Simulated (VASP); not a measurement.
V2SiS3: single point with r2SCAN

The system is V2SiS3.

```
V Si S
1.0
     4.61054    0.00000    0.00000
     0.00000    4.61054    0.00000
     0.00000    0.00000    4.58824
V Si S
2 1 3
Cartesian
  2.3053 0.0000 1.2025
  0.0000 2.3053 1.2025
  2.3053 2.3053 0.2538
  2.3053 0.0000 3.5190
  0.0000 2.3053 3.5190
  0.0000 0.0000 1.2809
```

| Item | Value |
| --- | --- |
| Program | VASP 6.6.1 |
| Task | single point |
| Functional | r2SCAN |
| Potentials or basis | VASP PAW PBE potentials, release 64 (V_sv, Si, S) |
| Cutoff | 520 eV |
| k mesh | 8 × 8 × 8 |
| Occupations | gaussian, width 0.1 eV |
| Spin | no spin polarisation |

```json
{
  "Pressure": "-1.1 GPa",
  "Largest force": "0.141 eV/Å",
  "Band gap on the k mesh": "zero (bands 24 and 25 overlap by 1.41 eV)"
}
```

Forces in eV/Å, atoms in the order of the input:
```
V    0.000  0.000 -0.116
V    0.000  0.000 -0.116
Si   0.000  0.000  0.141
S    0.000  0.000  0.038
S    0.000  0.000  0.038
S    0.000  0.000  0.017
```

Stress tensor (GPa, compression positive):
```
-0.92  0.00  0.00
 0.00 -0.92  0.00
 0.00  0.00 -1.44
```

Levels at points of the mesh, in eV from the Fermi level:
| k point | band 21 | band 22 | band 23 | band 24 | band 25 | band 26 | band 27 | band 28 |
| --- | --- | --- | --- | --- | --- | --- | --- | --- |
| (0.00, 0.00, 0.00) | -1.49 | -1.39 | -0.92 | -0.92 | -0.20 | 0.00 | 0.03 | 0.03 |
| (0.50, 0.00, 0.00) | -1.57 | -1.36 | -0.89 | -0.74 | -0.68 | -0.44 | 0.68 | 1.22 |
| (0.50, 0.50, 0.00) | -1.82 | -1.34 | -1.30 | -0.34 | 0.18 | 0.26 | 1.02 | 1.02 |
| (0.00, 0.00, 0.50) | -2.36 | -1.75 | -0.99 | -0.14 | 0.71 | 0.71 | 1.56 | 1.83 |
| (0.50, 0.00, 0.50) | -1.73 | -1.46 | -0.42 | 0.73 | 1.21 | 1.25 | 1.35 | 1.38 |
| (0.50, 0.50, 0.50) | -1.95 | -1.50 | -0.60 | 0.56 | 1.46 | 1.46 | 1.72 | 2.01 |

Run time: 4.7 min on 1 thread of Intel(R) Xeon(R) 6975P-C (Granite Rapids), on a shared host, peak memory 0.35 GiB.

Caveat: the PAW data sets were made with another functional, which shifts forces and pressure a little; the run has no spin polarisation. With open d or f shells a metallic result of r2SCAN can be an artefact of self-interaction; +U or a hybrid may open a gap.
